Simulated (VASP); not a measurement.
# Al (a cell with a defect) in VASP: single point with PBEsol

Aim: the single point of Al (a cell with a defect) with PBEsol.

All numbers are computed with VASP 6.6.1; they aren't measurements. Logs are shortened: lines on timing, memory, paths and dates and some standing lists are left out, and cuts for length are marked.

## Step 1: The cell of the first run

The cell holds a defect, 31 atoms: a = 8.100 Å, b = 8.100 Å, c = 8.100 Å, α = 90.00°, β = 90.00°, γ = 90.00°.

## Step 2: Single point, PBEsol

INCAR

```
ALGO     = Normal         # electronic algorithm
EDIFF    = 1E-6           # SCF threshold, eV
ENCUT    = 400            # plane-wave cutoff, eV
GGA      = PS             # functional
GGA_COMPAT= F            
ISIF     = 2              # what is computed and relaxed
ISMEAR   = -1             # smearing method
LASPH    = T              # aspherical terms in the spheres
LCHARG   = F              # write CHGCAR
LREAL    = Auto         
LWAVE    = F              # write WAVECAR
NBANDS   = 68             # bands
NELM     = 120            # most SCF steps
PREC     = Accurate       # precision mode
SIGMA    = 0.15           # smearing width, eV
```

KPOINTS

```
k-points
0
Gamma
  1 1 1
```

POSCAR

```
Al
1.0
    8.1000000000      0.0000000000      0.0000000000
    0.0000000000      8.1000000000      0.0000000000
    0.0000000000      0.0000000000      8.1000000000
Al
31
Direct
    0.5014382716     -0.0003081481      0.0007330864
    0.7449628395      0.2546228395     -0.0013319753
    0.8092716049     -0.0003065432      0.3085702469
    0.0007739506     -0.0003079012      0.0059419753
    0.2522013580      0.2600438272     -0.0011718519
    0.4966850617      0.4996876543     -0.0040229630
    0.7449638272      0.7447554321     -0.0013325926
    0.2499981481     -0.0003098765      0.2481707407
    0.4993774074      0.2546272840      0.2442541975
    0.7462233333      0.4996937037      0.2455180247
    0.5066513580     -0.0003093827      0.5000677778
    0.7420909877      0.2645718519      0.5056159259
    0.7488755556     -0.0003097531      0.7492923457
    0.0019154321      0.4996901235     -0.0039511111
    0.2521993827      0.7393379012     -0.0011713580
    0.0063245679      0.2645713580      0.2413819753
    0.2575727160      0.4996904938      0.2433444444
    0.4993782716      0.7447535802      0.2442560494
    0.2533772840      0.2529774074      0.5013022222
    0.4967555556      0.4996897531      0.5012090123
    0.7420891358      0.7348096296      0.5056154321
    0.2500100000     -0.0003097531      0.7493046914
    0.4995334568      0.2600400000      0.7514932099
    0.7440551852      0.4996896296      0.7568639506
    0.0063254321      0.7348117284      0.2413796296
    0.0003328395      0.4996924691      0.4996261728
    0.2533756790      0.7464061728      0.5013017284
    0.0020100000      0.2529780247      0.7526711111
    0.2550795062      0.4996922222      0.7543746914
    0.4995337037      0.7393420988      0.7514895062
    0.0020102469      0.7464060494      0.7526679012
```

Potentials or basis: VASP PAW PBE potentials, release 64 (Al).

Run with:

```
$ cat potpaw_PBE.64/Al/POTCAR > POTCAR
$ mpirun -np 1 vasp_gam > vasp.out
```

OUTCAR:

```text
EDIFF = 1E-6
   ENCUT = 400
   GGA = PS
   ISIF = 2
   ISMEAR = -1
   LASPH = T
   LREAL = Auto
   NELM = 120
   PREC = Accurate

 ion  position               nearest neighbor table
   1  0.501  1.000  0.001-   2 2.86   9 2.86  18 2.86   7 2.86   8 2.86  13 2.86  22 2.88  23 2.92
                             5 2.92  15 2.92  30 2.92
   2  0.745  0.255  0.999-  24 2.79   9 2.81  10 2.82  23 2.82   6 2.83   1 2.86  14 2.88  28 2.88
                            13 2.89  16 2.89   4 2.93   3 3.29
   3  0.809  1.000  0.309-  12 2.73  21 2.73  16 2.73  25 2.73  11 2.90   4 2.90   9 3.29   2 3.29
                            18 3.29   7 3.29
   4  0.001  1.000  0.006-   8 2.82  25 2.87  16 2.87  22 2.90   3 2.90  28 2.90  31 2.90  13 2.91
                             2 2.93   7 2.93   5 2.93  15 2.93
   5  0.252  0.260  0.999-  29 2.77   6 2.77  17 2.77  16 2.80  14 2.81   9 2.82  23 2.83  28 2.84
                             1 2.92   8 2.92  22 2.92   4 2.93
   6  0.497  0.500  0.996-  29 2.77   5 2.77  23 2.77  15 2.77  30 2.77  17 2.79  24 2.79   9 2.83
                             2 2.83  18 2.83   7 2.83  10 2.86
   7  0.745  0.745  0.999-  24 2.79  18 2.81  10 2.82  30 2.82   6 2.83   1 2.86  14 2.88  31 2.88
                            13 2.89  25 2.89   4 2.93   3 3.29
   8  0.250  1.000  0.248-   4 2.82   1 2.86   9 2.89  18 2.89  27 2.90  19 2.90  11 2.91  25 2.92
                            16 2.92  15 2.92   5 2.92
   9  0.499  0.255  0.244-  17 2.79   2 2.81  10 2.82   5 2.82   6 2.83   1 2.86  20 2.88  19 2.88
                             8 2.89  12 2.89  11 2.93   3 3.29
  10  0.746  0.500  0.246-  18 2.82   9 2.82   7 2.82   2 2.82  21 2.84  12 2.84  25 2.84  16 2.84
                             6 2.86  20 2.89  14 2.89  26 2.91
  11  0.507  1.000  0.500-  13 2.82  21 2.87  12 2.87  22 2.90   3 2.90  27 2.90  19 2.90   8 2.91
                            18 2.93   9 2.93  30 2.93  23 2.93
  12  0.742  0.265  0.506-   3 2.73  20 2.75  24 2.79  23 2.80  26 2.83  10 2.84  11 2.87   9 2.89
[... 25 lines left out ...]
  25  0.006  0.735  0.241-   3 2.73  14 2.75  17 2.79  15 2.80  26 2.83  10 2.84   4 2.87   7 2.89
                            27 2.91   8 2.92  21 3.03
  26  0.000  0.500  0.500-  21 2.83  12 2.83  16 2.83  25 2.83  31 2.86  27 2.86  28 2.86  19 2.86
                            10 2.91  29 2.92  24 2.94  17 2.94
  27  0.253  0.746  0.501-  20 2.81  30 2.84  26 2.86  29 2.86  22 2.87  31 2.88  18 2.88  17 2.89
                             8 2.90  11 2.90  25 2.91
  28  0.002  0.253  0.753-  14 2.81   5 2.84  26 2.86  29 2.86  22 2.87  19 2.88   2 2.88  24 2.89
                            13 2.90   4 2.90  12 2.91
  29  0.255  0.500  0.754-   6 2.77  15 2.77   5 2.77  30 2.77  23 2.77  14 2.83  20 2.84  31 2.86
                            28 2.86  27 2.86  19 2.86  26 2.92
  30  0.500  0.739  0.751-  29 2.77   6 2.77  24 2.77  21 2.80  20 2.81   7 2.82  15 2.83  27 2.84
                             1 2.92  13 2.92  22 2.92  11 2.93
  31  0.002  0.746  0.753-  14 2.81  15 2.84  26 2.86  29 2.86  22 2.87  27 2.88   7 2.88  24 2.89
                            13 2.90   4 2.90  21 2.91

  LATTYP: Found a simple cubic cell.
 ALAT       =     8.1000000000

  Lattice vectors:

 A1 = (   8.1000000000,   0.0000000000,   0.0000000000)
 A2 = (   0.0000000000,   8.1000000000,   0.0000000000)
[... 181 lines left out ...]
   IALGO  =     38    algorithm
   IMIX   =      4    mixing-type and parameters
     AMIX     =   0.40;   BMIX     =  1.00
     AMIX_MAG =   1.60;   BMIX_MAG =  1.00
  volume/ion in A,a.u.               =      17.14       115.69
  Fermi-wavevector in a.u.,A,eV,Ry     =   0.915695  1.730412 11.408446  0.838497
  Thomas-Fermi vector in A             =   2.040466
   LORBIT       =      0    0 simple, 1 ext, 2 COOP (PROOUT), +10 PAW based schemes
   GGA     = PS    functional components
   LHFCALC =     F    Hartree Fock is set to
   AEXX    =    0.0000 exact exchange contribution
   IVDW    =     0    specifies the selected vdW correction
   LEPSILON=     F    determine dielectric tensor
   LRPA    =     F    only Hartree local field effects (RPA)
 non-spin polarized calculation
  energy-cutoff  :      400.00
  volume of cell :      531.44
 maximum number of plane-waves:      4886
 NGX is ok and might be reduce to    54

 number of electron      93.0000001 magnetization

 Free energy of the ion-electron system (eV)
  ---------------------------------------------------
  ext. energy  EPLUGINS =         0.00000000
  ---------------------------------------------------
  free energy    TOTEN  =      -110.66804622 eV

  energy without entropy =     -109.55893240  energy(sigma->0) =     -110.11348931

 E-fermi :   7.6847     XC(G=0): -10.0861

 val. band max:        7.6100730048   @ k =   0.0000   0.0000   0.0000
 cond. band min:       7.8330243354   @ k =   0.0000   0.0000   0.0000
 fundamental gap:      0.2229513307
 Fermi energy:         7.6847119114

 k-point     1 :       0.0000    0.0000    0.0000
  band No.  band energies     occupation
      1      -3.4420      2.00000
      2      -1.3721      2.00000
      3      -1.2407      2.00000
      4      -1.2352      2.00000
      5      -1.2274      2.00000
      6      -1.1092      2.00000
[... 50 lines left out ...]
     57       8.7175      0.00204
     58       8.7336      0.00184
 [bands above 58 left out]

------------------------ aborting loop because EDIFF is reached ----------------------------------------

  FORCE on cell =-STRESS in cart. coord.  units (eV):
  Direction    XX          YY          ZZ          XY          YZ          ZX
  --------------------------------------------------------------------------------------
  -------------------------------------------------------------------------------------
  Total      -12.2189103    -10.4562932    -12.2189103      0.0000000      0.0000000      0.6644037
  in kB      -36.8373178    -31.5234163    -36.8373178      0.0000000      0.0000000      2.0030305
  external PRESSURE =     -35.0660173 kB  Pullay stress =       0.0000000 kB

 VOLUME and BASIS-vectors are now :
 -----------------------------------------------------------------------------
  energy-cutoff  :      400.00
  volume of cell :      531.44
      direct lattice vectors                 reciprocal lattice vectors
     8.100000000  0.000000000  0.000000000     0.123456790  0.000000000  0.000000000
     0.000000000  8.100000000  0.000000000     0.000000000  0.123456790  0.000000000
     0.000000000  0.000000000  8.100000000     0.000000000  0.000000000  0.123456790

 POSITION                                       TOTAL-FORCE (eV/Angst)
 -----------------------------------------------------------------------------------
      4.06165      8.09750      0.00594         0.004859     -0.000000      0.004859
      6.03420      2.06244      8.08921        -0.003103     -0.007862      0.017640
      6.55510      8.09752      2.49942        -0.248745     -0.000000     -0.248745
      0.00627      8.09751      0.04813         0.026323     -0.000000     -0.002334
      2.04283      2.10636      8.09051         0.008869     -0.019784      0.001822
      4.02315      4.04747      8.06741         0.014028     -0.000000      0.014028
[... 23 lines left out ...]
      4.04622      5.98867      6.08707         0.001822      0.019784      0.008869
      0.01628      6.04589      6.09661         0.004957      0.002601      0.007730
 -----------------------------------------------------------------------------------
    total drift:                               -0.007853     -0.004738      0.000591

  FREE ENERGIE OF THE ION-ELECTRON SYSTEM (eV)
  ---------------------------------------------------
  free  energy   TOTEN  =      -110.6680462193 eV

  energy  without entropy=     -109.5589324000  energy(sigma->0) =     -110.11348931
```

OSZICAR:

```text
N       E                     dE             d eps       ncg     rms          rms(c)
DAV:   1     0.255871771965E+03    0.25587E+03   -0.31676E+04   136   0.941E+02
DAV:   2    -0.781614018204E+02   -0.33403E+03   -0.30235E+03   184   0.154E+02
DAV:   3    -0.111808547215E+03   -0.33647E+02   -0.30870E+02   168   0.407E+01
DAV:   4    -0.113059086553E+03   -0.12505E+01   -0.12035E+01   160   0.794E+00
DAV:   5    -0.113098409624E+03   -0.39323E-01   -0.39212E-01   184   0.154E+00    0.889E+00
DAV:   6    -0.111238372394E+03    0.18600E+01   -0.67706E+00   168   0.651E+00    0.523E+00
DAV:   7    -0.110874816918E+03    0.36356E+00   -0.10717E+00   168   0.298E+00    0.319E+00
DAV:   8    -0.110680087653E+03    0.19473E+00   -0.26859E-01   160   0.133E+00    0.686E-01
DAV:   9    -0.110670252733E+03    0.98349E-02   -0.15350E-02   176   0.363E-01    0.469E-01
DAV:  10    -0.110668676082E+03    0.15767E-02   -0.30097E-03   168   0.161E-01    0.302E-01
DAV:  11    -0.110668097420E+03    0.57866E-03   -0.13049E-03   168   0.924E-02    0.737E-02
DAV:  12    -0.110668053566E+03    0.43854E-04   -0.15747E-04   176   0.366E-02    0.392E-02
DAV:  13    -0.110668049321E+03    0.42454E-05   -0.20111E-05   160   0.125E-02    0.226E-02
DAV:  14    -0.110668048047E+03    0.12738E-05   -0.48078E-06   152   0.574E-03    0.852E-03
DAV:  15    -0.110668046759E+03    0.12876E-05   -0.63422E-07    80   0.228E-03    0.473E-03
DAV:  16    -0.110668046219E+03    0.53978E-06   -0.12889E-07    80   0.107E-03
   1 F= -.11066805E+03 E0= -.11011349E+03  d E =-.110911E+01
```

stdout:

```text
POSCAR found type information on POSCAR Al
 POSCAR found :  1 types and      31 ions
 scaLAPACK will be used
 -----------------------------------------------------------------------------
|                                                                             |
|                                                                             |
|     You enforced a specific xc type in the INCAR file but a different       |
|     I HOPE YOU KNOW WHAT YOU ARE DOING!                                     |
|                                                                             |
 -----------------------------------------------------------------------------

 LDA part: xc-table for (Slater+PW92), standard interpolation
 POSCAR, INCAR and KPOINTS ok, starting setup
 FFT: planning ... GRIDC
 FFT: planning ... GRID_SOFT
 FFT: planning ... GRID
 WAVECAR not read
 entering main loop
```

Run time: 50 s. Hardware: 1 thread of Intel Xeon 8481C, shared host; peak memory 0.39 GiB.

Results:

| Quantity | Value |
| --- | --- |
| Free energy | -110.6680 eV |
| Pressure | -3.5 GPa |
| Largest force | 0.352 eV/Å |
| Band gap on the k mesh | zero (an odd number of electrons rules out a gap without spin polarisation) |

Forces on the atoms (eV/Å):
```
Al   0.005  0.000  0.005
Al  -0.003 -0.008  0.018
Al  -0.249  0.000 -0.249
Al   0.026  0.000 -0.002
Al   0.009 -0.020  0.002
Al   0.014  0.000  0.014
Al  -0.003  0.008  0.018
Al   0.043  0.000 -0.012
Al   0.018 -0.008 -0.003
Al   0.017  0.000  0.017
Al  -0.002  0.000  0.026
Al   0.011 -0.010 -0.001
Al  -0.012  0.000  0.043
Al  -0.002  0.000  0.021
Al   0.009  0.020  0.002
Al  -0.001 -0.010  0.011
Al   0.002  0.000  0.019
Al   0.018  0.008 -0.003
Al   0.008 -0.003  0.005
Al   0.021  0.000 -0.002
Al   0.011  0.010 -0.001
Al   0.021  0.000  0.021
Al   0.002 -0.020  0.009
Al   0.019  0.000  0.002
Al  -0.001  0.010  0.011
Al  -0.010  0.000 -0.010
Al   0.008  0.003  0.005
Al   0.005 -0.003  0.008
Al   0.009  0.000  0.009
Al   0.002  0.020  0.009
Al   0.005  0.003  0.008
```

Caveat: the k points lie up to 0.78 Å⁻¹ apart, too coarse for converged energies and pressures of a metal; the PAW data sets were made with another functional, which shifts forces and pressure a little.

The gap in the log of VASP goes by the Fermi energy; the results here count the filled bands.